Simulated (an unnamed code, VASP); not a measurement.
One calculation of NaF, two programs

```
Na F
1.0
     0.01158    2.32089    2.32089
     2.32089    0.01158    2.32089
     2.32089    2.32089    0.01158
Na F
1 1
Cartesian
  0.0000 0.0000 0.0000
  2.3267 2.3267 2.3267
```

Change from the starting cell: equal xy, yz and zx engineering shears of +0.5 %.

Alike in both runs: functional PBEsol; k mesh 10 × 10 × 10; no spin polarisation.

The unnamed code relaxed the structure, and its values are those at the end. VASP's run is a single point on that final structure, the one shown.

|  | VASP | unnamed code |
| --- | --- | --- |
| version | VASP 6.6.1 | unnamed code |
| potentials or method | VASP PAW PBE potentials, release 64 (Na_pv, F), cutoff 520 eV | all-electron LAPW, scalar-relativistic |
| occupations | gaussian, width 0.01 eV | fixed |

```csv
,VASP,unnamed code,unnamed code less VASP
gap on the k mesh at the Fermi level (eV),6.17,6.18,+0.010
pressure (GPa),0.0,0.0,+0.02
```

VASP's potentials were made for PBE, not for PBEsol. The unnamed code ran all-electron here, and VASP with PAW potentials.

How long it took:

|  | unnamed code | VASP |
| --- | --- | --- |
| wall time | 9.7 s | not given |
| run on | 1 thread | 1 core |
| processor | Intel Xeon 6975P-C (Granite Rapids) | Intel Xeon 8481C |
| launch command | `dft run input.yaml --threads 1 --pin off --max-ram 3072MiB --backend cpu --events-out ev --progress --plain --runs-dir out` | `mpirun -np 1 vasp_std > vasp.out` |

Each time is that of a single run on a host shared with other jobs, which can slow it. The unnamed code's time covers its whole relaxation. The unnamed code was a development build. These times show the scale of the cost.
